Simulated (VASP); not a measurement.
# W (I4/mmm) in VASP: a series of runs

The runs below take W through single point, with r2SCAN.

Program: VASP 6.6.1. These are calculated values, not measurements. Logs are shortened: lines on timing, memory, paths and dates and some standing lists are left out, and cuts for length are marked.

### Step 1. The cell of the first run

The structure is tetragonal, space group I4/mmm (No. 139). Conventional cell: a = 2.798 Å, b = 2.798 Å, c = 4.077 Å, α = 90.00°, β = 90.00°, γ = 90.00°. W (site symmetry 4/mmm) has 12 W at 2.80 to 2.84 Å within 3.7 Å.

### Step 2. Single point, r2SCAN (strain -0.015 along x and y, +0.015 along z)

The input, POSCAR:

```
W
1.0
    0.0000000000      1.9784476796      2.0387049694
    1.9784476796      0.0000000000      2.0387049694
    1.9784476796      1.9784476796      0.0000000000
W
1
Direct
    0.0000000000      0.0000000000      0.0000000000
```

The input, INCAR.step1:

```
SYSTEM = W
ALGO = Normal
EDIFF = 1E-5
ENCUT = 550
GGA = PE
GGA_COMPAT = .FALSE.
ISMEAR = 0
LASPH = .TRUE.
LCHARG = .FALSE.
LREAL = .FALSE.
LWAVE = .TRUE.
NBANDS = 13
NELM = 120
PREC = Accurate
SIGMA = 0.15
```

The input, INCAR.step2:

```
SYSTEM = W
ALGO = Normal
EDIFF = 1E-6
ENCUT = 550
GGA_COMPAT = .FALSE.
ISIF = 2
ISMEAR = 0
ISTART = 1
LASPH = .TRUE.
LCHARG = .FALSE.
LMIXTAU = .TRUE.
LREAL = .FALSE.
LWAVE = .FALSE.
METAGGA = R2SCAN
NBANDS = 13
NELM = 120
PREC = Accurate
SIGMA = 0.15
```

The input, KPOINTS:

```
k-points
0
G
  26 26 26
  0 0 0
```

Potentials or basis: VASP PAW PBE potentials, release 64 (W_sv).

Run with:

```bash
cat potpaw_PBE.64/W_sv/POTCAR > POTCAR
cp INCAR.step1 INCAR
mpirun -np 1 vasp_std > vasp.out
cp INCAR.step2 INCAR
mpirun -np 1 vasp_std > vasp.out
```

OUTCAR:

```text
SYSTEM = W
   EDIFF = 1E-6
   ENCUT = 550
   ISIF = 2
   ISMEAR = 0
   ISTART = 1
   LASPH = .TRUE.
   LREAL = .FALSE.
   METAGGA = R2SCAN
   NELM = 120
   PREC = Accurate

 ion  position               nearest neighbor table
   1  0.000  0.000  0.000-

  LATTYP: Found a body centered tetragonal cell.
 ALAT       =     2.7979475409
 C/A-ratio  =     1.4572860567

  Lattice vectors:

 A1 = (  -1.9784476796,   0.0000000000,   2.0387049694)
 A2 = (   1.9784476796,   0.0000000000,   2.0387049694)
 A3 = (   0.0000000000,   1.9784476796,  -2.0387049694)

Analysis of symmetry for initial positions (statically):
=====================================================================
 Subroutine PRICEL returns:
 Original cell was already a primitive cell.

 Routine SETGRP: Setting up the symmetry group for a
 body centered tetragonal supercell.

 Subroutine GETGRP returns: Found 16 space group operations
 (whereof 16 operations were pure point group operations)
 out of a pool of 16 trial point group operations.

The static configuration has the point symmetry D_4h.

Analysis of symmetry for dynamics (positions and initial velocities):
=====================================================================
 Subroutine PRICEL returns:
 Original cell was already a primitive cell.

 Routine SETGRP: Setting up the symmetry group for a
 body centered tetragonal supercell.

 Subroutine GETGRP returns: Found 16 space group operations
 (whereof 16 operations were pure point group operations)
 out of a pool of 16 trial point group operations.

The dynamic configuration has the point symmetry D_4h.

 Subroutine INISYM returns: Found 16 space group operations
 (whereof 16 operations are pure point group operations),
 and found     1 'primitive' translations

----------------------------------------------------------------------------------------

                                     Primitive cell

  volume of cell :      15.9600

  direct lattice vectors                    reciprocal lattice vectors
     0.000000000  1.978447680  2.038704969    -0.252723388  0.252723388  0.245253731
     1.978447680  0.000000000  2.038704969     0.252723388 -0.252723388  0.245253731
     1.978447680  1.978447680  0.000000000     0.252723388  0.252723388 -0.245253731

  length of vectors
     2.840875424  2.840875424  2.797947541     0.433460049  0.433460049  0.433460049

  position of ions in fractional coordinates (direct lattice)
     0.000000000  0.000000000  0.000000000

  ion indices of the primitive-cell ions
   primitive index   ion index
                 1           1

----------------------------------------------------------------------------------------

 KPOINTS: k-points

Automatic generation of k-mesh.
 Grid dimensions read from file:
 generate k-points for:   26   26   26

 Generating k-lattice:

  Cartesian coordinates                     Fractional coordinates (reciprocal lattice)
    -0.009720130  0.009720130  0.009432836     0.038461538  0.000000000  0.000000000
     0.009720130 -0.009720130  0.009432836     0.000000000  0.038461538  0.000000000
     0.009720130  0.009720130 -0.009432836     0.000000000  0.000000000  0.038461538

  Length of vectors
     0.016671540  0.016671540  0.016671540

  Shift w.r.t. Gamma in fractional coordinates (k-lattice)
     0.000000000  0.000000000  0.000000000

 Subroutine IBZKPT returns following result:
 ===========================================

 Found   1330 irreducible k-points:

 Following reciprocal coordinates:
            Coordinates               Weight
  0.000000  0.000000  0.000000      1.000000
  0.038462 -0.000000  0.000000      8.000000
  0.076923 -0.000000  0.000000      8.000000
  0.115385  0.000000  0.000000      8.000000
  0.153846  0.000000  0.000000      8.000000
  0.192308 -0.000000  0.000000      8.000000
[... 16 lines left out ...]
  0.346154  0.038462  0.000000      8.000000
  0.384615  0.038462  0.000000      8.000000
 [... further k-points ...]
   k-points           NKPTS =   1330   k-points in BZ     NKDIM =   1330   number of bands    NBANDS=     13
   number of dos      NEDOS =    301   number of ions     NIONS =      1
   total plane-waves  NPLWV =  13824
   dimension x,y,z NGX =    24 NGY =   24 NGZ =   24
   dimension x,y,z NGXF=    48 NGYF=   48 NGZF=   48
   ions per type =               1
   NGX,Y,Z   is equivalent  to a cutoff of  14.04, 14.04, 14.26 a.u.
   NGXF,Y,Z  is equivalent  to a cutoff of  28.09, 28.09, 28.52 a.u.
 SYSTEM =  W
   PREC   = accura    normal or accurate (medium, high low for compatibility)
   ISTART =      1    job   : 0-new  1-cont  2-samecut
   ICHARG =      0    charge: 1-file 2-atom 10-const
   ISPIN  =      1    spin polarized calculation?
   LNONCOLLINEAR =      F non collinear calculations
   LSORBIT =      F    spin-orbit coupling
   LASPH  =      T    aspherical Exc in radial PAW
   ENCUT  =  550.0 eV  40.42 Ry    6.36 a.u.   5.43  5.43  5.35*2*pi/ulx,y,z
   NELM   =    120;   NELMIN=  2; NELMDL=  0     # of ELM steps
   EDIFF  = 0.1E-05   stopping-criterion for ELM
   LREAL  =      F    real-space projection
   EDIFFG = 0.1E-04   stopping-criterion for IOM
   NSW    =      0    number of steps for IOM
   IBRION =     -1    ionic relax: 0-MD 1-quasi-New 2-CG
   NFREE  =      0    steps in history (QN), initial steepest desc. (CG)
   ISIF   =      2    stress and relaxation
   ISYM   =      2    0-nonsym 1-usesym 2-fastsym
   POTIM  = 0.5000    time-step for ionic-motion
   TEBEG  =    0.0;   TEEND  =   0.0 temperature during run
   PSTRESS=    0.0 pullay stress
   NELECT =      14.0000    total number of electrons
   NUPDOWN=      -1.0000    fix difference up-down
   EMIN   =  10.00;   EMAX   =-10.00  energy-range for DOS
   EFERMI =   0.00;   METHOD = LEGACY
   ISMEAR =     0;   SIGMA  =   0.15  broadening in eV -4-tet -1-fermi 0-gaus
   EFERMI_NEDOS =   21; number of points for ismear=-14 and -15
   IALGO  =     38    algorithm
   IMIX   =      4    mixing-type and parameters
     AMIX     =   0.40;   BMIX     =  1.00
     AMIX_MAG =   1.60;   BMIX_MAG =  1.00
  volume/ion in A,a.u.               =      15.96       107.70
  Fermi-wavevector in a.u.,A,eV,Ry     =   1.567135  2.961455 33.414702  2.455911
  Thomas-Fermi vector in A             =   2.669359
   LORBIT       =      0    0 simple, 1 ext, 2 COOP (PROOUT), +10 PAW based schemes
   METAGGA = R2SCAN    functional components
   LHFCALC =     F    Hartree Fock is set to
   AEXX    =    0.0000 exact exchange contribution
   IVDW    =     0    specifies the selected vdW correction
   LEPSILON=     F    determine dielectric tensor
   LRPA    =     F    only Hartree local field effects (RPA)
 non-spin polarized calculation
 Gauss-broadening in eV      SIGMA  =   0.15
  energy-cutoff  :      550.00
  volume of cell :       15.96
 maximum number of plane-waves:       491
 NGX is ok and might be reduce to    24

 number of electron      13.9999999 magnetization

 Free energy of the ion-electron system (eV)
  ---------------------------------------------------
  ext. energy  EPLUGINS =         0.00000000
  ---------------------------------------------------
  free energy    TOTEN  =       -50.80890682 eV

  energy without entropy =      -50.79613326  energy(sigma->0) =      -50.80252004

 E-fermi :  10.7650     XC(G=0): -14.9075

 val. band max:       10.7649125123   @ k =  -0.3846   0.0385   0.3846
 cond. band min:      10.7651217511   @ k =  -0.4231  -0.0000   0.3462
 fundamental gap:      0.0002092389
 Fermi energy:        10.7649634350

 k-point     1 :       0.0000    0.0000    0.0000
  band No.  band energies     occupation
      1     -64.8358      2.00000
      2     -27.7523      2.00000
      3     -27.7200      2.00000
      4     -27.7200      2.00000
      5       1.0984      2.00000
      6       9.7861      2.00000
      7      10.2714      2.00000
      8      10.2714      2.00000
      9      13.2605      0.00000
     10      13.9574      0.00000
     11      24.1356      0.00000
     12      29.2087      0.00000
     13      30.3213      0.00000

 k-point     2 :       0.0385   -0.0000    0.0000
  band No.  band energies     occupation
      1     -64.8338      2.00000
      2     -27.7632      2.00000
      3     -27.7332      2.00000
      4     -27.7222      2.00000
      5       1.1692      2.00000
      6       9.7902      2.00000
      7      10.2418      2.00000
      8      10.3052      1.99999
      9      13.2328      0.00000
     10      13.9204      0.00000
     11      24.2810      0.00000
     12      29.1678      0.00000
     13      30.1221      0.00000

 k-point     3 :       0.0769   -0.0000    0.0000
  band No.  band energies     occupation
      1     -64.8281      2.00000
      2     -27.8160      2.00000
      3     -27.7510      2.00000
      4     -27.7287      2.00000
      5       1.3780      2.00000
      6       9.7545      2.00000
      7      10.2071      2.00000
      8      10.4017      1.99939
      9      13.1613      0.00000
     10      13.8199      0.00000
     11      24.6970      0.00000
     12      28.6849      0.00000
     13      30.1694      0.00000
[... 305 lines left out ...]
 k-point    23 :       0.3462    0.0385    0.0000
  band No.  band energies     occupation
      1     -64.7333      2.00000
      2     -28.7477      2.00000
      3     -27.8959      2.00000
      4     -27.8486      2.00000
      5       4.3946      2.00000
      6       9.3463      2.00000
      7       9.9782      2.00000
      8      10.6746      1.60569
      9      14.3974      0.00000
     10      14.9594      0.00000
     11      23.3878      0.00000
     12      27.2792      0.00000
     13      33.5653      0.00000

 k-point    24 :       0.3846    0.0385    0.0000
  band No.  band energies     occupation
      1     -64.7200      2.00000
      2     -28.8705      2.00000
      3     -27.9182      2.00000
      4     -27.8607      2.00000
      5       4.5898      2.00000
      6       9.7231      2.00000
      7       9.9432      2.00000
      8      10.5292      1.97375
      9      15.0113      0.00000
     10      15.3959      0.00000
     11      22.8976      0.00000
     12      26.0796      0.00000
     13      32.4482      0.00000

 [... further k-points ...]

------------------------ aborting loop because EDIFF is reached ----------------------------------------

  FORCE on cell =-STRESS in cart. coord.  units (eV):
  Direction    XX          YY          ZZ          XY          YZ          ZX
  --------------------------------------------------------------------------------------
  -------------------------------------------------------------------------------------
  Total        0.2250514      0.2250514      1.3301821      0.0000000     -0.0000000     -0.0000000
  in kB       22.5922088     22.5922088    133.5328650      0.0000000     -0.0000000     -0.0000000
  external PRESSURE =      59.5724276 kB  Pullay stress =       0.0000000 kB

 VOLUME and BASIS-vectors are now :
 -----------------------------------------------------------------------------
  energy-cutoff  :      550.00
  volume of cell :       15.96
      direct lattice vectors                 reciprocal lattice vectors
     0.000000000  1.978447680  2.038704969    -0.252723388  0.252723388  0.245253731
     1.978447680  0.000000000  2.038704969     0.252723388 -0.252723388  0.245253731
     1.978447680  1.978447680  0.000000000     0.252723388  0.252723388 -0.245253731

 POSITION                                       TOTAL-FORCE (eV/Angst)
 -----------------------------------------------------------------------------------
      0.00000      0.00000      0.00000         0.000000      0.000000     -0.000000
 -----------------------------------------------------------------------------------
    total drift:                               -0.000000      0.000000      0.000000

  FREE ENERGIE OF THE ION-ELECTRON SYSTEM (eV)
  ---------------------------------------------------
  free  energy   TOTEN  =       -50.8089068204 eV

  energy  without entropy=      -50.7961332568  energy(sigma->0) =      -50.80252004
```

Wall time 11 min (1 thread of Oxide Virtual Turin-like, shared host); peak memory 0.36 GiB.

Results:

| Property | Result |
| --- | --- |
| Free energy | -50.8089 eV |
| Pressure | 6.0 GPa |
| Band gap on the k mesh | zero (bands 7 and 8 overlap by 3.86 eV) |

Levels at points of the mesh, in eV from the Fermi level:
```csv
k point,band 3,band 4,band 5,band 6,band 7,band 8,band 9,band 10,band 11,band 12
"(0.00, 0.00, 0.00)",-38.48,-38.48,-9.67,-0.98,-0.49,-0.49,2.50,3.19,13.37,18.44
"(0.50, 0.00, 0.00)",-38.71,-38.63,-6.10,-1.09,-0.57,0.51,5.31,5.54,11.23,12.99
"(0.50, 0.50, 0.00)",-38.92,-38.92,-6.00,-4.98,2.72,5.54,6.14,6.14,12.87,12.87
"(0.50, 0.00, 0.50)",-39.03,-38.97,-5.95,-5.02,3.36,5.42,5.91,6.39,12.10,12.62
```

Caveat: the cell differs from its parent crystal (strain -0.015 along x and y, +0.015 along z); the stress differs along the axes, from 2 to 13 GPa; the PAW data sets were made with another functional, which shifts forces and pressure a little; spin-orbit coupling is left out, which moves the levels of the heavy elements.

### Step 3. Single point, r2SCAN (strain +0.000 along x and y, -0.015 along z)

The input, POSCAR:

```
W
1.0
    0.0000000000      2.0085763245      1.9784476796
    2.0085763245      0.0000000000      1.9784476796
    2.0085763245      2.0085763245      0.0000000000
W
1
Direct
    0.0000000000      0.0000000000      0.0000000000
```

The input, INCAR.step1:

```
ALGO = Normal
EDIFF = 1E-5
ENCUT = 550
GGA = PE
GGA_COMPAT = False
ISMEAR = 0
LASPH = True
LCHARG = False
LREAL = False
LWAVE = True
NBANDS = 13
NELM = 120
PREC = Accurate
SIGMA = 0.15
```

The input, INCAR.step2:

```
ALGO = Normal
EDIFF = 1E-6
ENCUT = 550
GGA_COMPAT = False
ISIF = 2
ISMEAR = 0
ISTART = 1
LASPH = True
LCHARG = False
LMIXTAU = True
LREAL = False
LWAVE = False
METAGGA = R2SCAN
NBANDS = 13
NELM = 120
PREC = Accurate
SIGMA = 0.15
```

The input, KPOINTS:

```
k-points
0
Gamma
  26 26 26
```

Potentials or basis: VASP PAW PBE potentials, release 64 (W_sv).

Run with:

```bash
cat potpaw_PBE.64/W_sv/POTCAR > POTCAR
cp INCAR.step1 INCAR
mpirun -np 1 vasp_std > vasp.out
cp INCAR.step2 INCAR
mpirun -np 1 vasp_std > vasp.out
```

Wall time 11 min (1 thread of Oxide Virtual Turin-like, shared host); peak memory 0.35 GiB.

Results (log left out):

```yaml
Free_energy: -50.8005 eV
Pressure: 5.8 GPa
Band_gap_on_the_k_mesh: zero (bands 7 and 8 overlap by 3.96 eV)
```

Stress tensor (GPa, compression positive):
```
8.13 0.00 0.00
0.00 8.13 0.00
0.00 0.00 1.19
```

Levels at points of the mesh, in eV from the Fermi level:
| k point | band 3 | band 4 | band 5 | band 6 | band 7 | band 8 | band 9 | band 10 | band 11 | band 12 |
| --- | --- | --- | --- | --- | --- | --- | --- | --- | --- | --- |
| (0.00, 0.00, 0.00) | -38.47 | -38.46 | -9.64 | -0.71 | -0.71 | -0.47 | 2.71 | 3.05 | 13.38 | 19.01 |
| (0.50, 0.00, 0.00) | -38.66 | -38.63 | -6.07 | -0.94 | -0.67 | 0.53 | 5.39 | 5.52 | 11.25 | 13.02 |
| (0.50, 0.50, 0.00) | -38.98 | -38.98 | -5.92 | -5.00 | 3.38 | 5.47 | 6.18 | 6.18 | 12.37 | 12.37 |
| (0.50, 0.00, 0.50) | -38.95 | -38.92 | -5.95 | -4.97 | 3.06 | 5.51 | 6.06 | 6.28 | 12.50 | 12.77 |

Caveat: the cell differs from its parent crystal (strain +0.000 along x and y, -0.015 along z); the stress differs along the axes, from 1 to 8 GPa; the PAW data sets were made with another functional, which shifts forces and pressure a little; spin-orbit coupling is left out, which moves the levels of the heavy elements.
